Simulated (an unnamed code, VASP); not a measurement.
## Two plane-wave programs on Lu2BiN2

```xyz
5
Lattice="0.0000 4.0988 0.0000 4.0988 0.0000 0.0000 2.0494 2.0494 -5.5323" Properties=species:S:1:pos:R:3 pbc="T T T"
N     4.0988    2.0494   -2.7662
N     2.0494    4.0988   -2.7662
Lu    2.0494    2.0494   -1.9545
Lu    4.0988    4.0988   -3.5778
Bi    0.0000    0.0000    0.0000
```

Alike in both runs: functional PBE; dispersion D4; k mesh 5 × 5 × 5; no spin polarisation.

The unnamed code relaxed the structure, and its values are those at the end. VASP's run is a single point on that final structure, the one shown.

|  | VASP | unnamed code |
| --- | --- | --- |
| version | VASP 6.6.1 | unnamed code |
| potentials or method | VASP PAW PBE potentials, release 64 (N, Lu, Bi_d) | PAW plane waves |
| plane-wave cutoff (eV) | 520 | 420 |
| occupations | tetrahedron | tetrahedron-uncorrected |
| valence electrons in the cell | 75 | 75 |

```csv
,VASP,unnamed code,unnamed code less VASP
gap on the k mesh at the Fermi level (eV),none,none,-
pressure (GPa),0.6,0.0,-0.58
rms of the force components (eV/Å),0.046,0.000,-0.0459
```

A gap of «none» marks a metal or a gap that the smearing closes. The unnamed code's warnings: band table not solved further, forces under tetrahedra.

Spin-orbit coupling is off throughout.

Time and hardware:

- unnamed code: 64 s of wall time on 1 thread of an Arm Neoverse V2, started by `dft run input.yaml --threads 1 --pin off --max-ram 2560MiB --backend cpu --events-out ev --progress --plain --runs-dir out`.

Each run was timed once on a host shared with other jobs, which can slow it. The unnamed code's time covers its whole relaxation, of 11 steps. The unnamed code was a development build. These times show the scale of the cost.
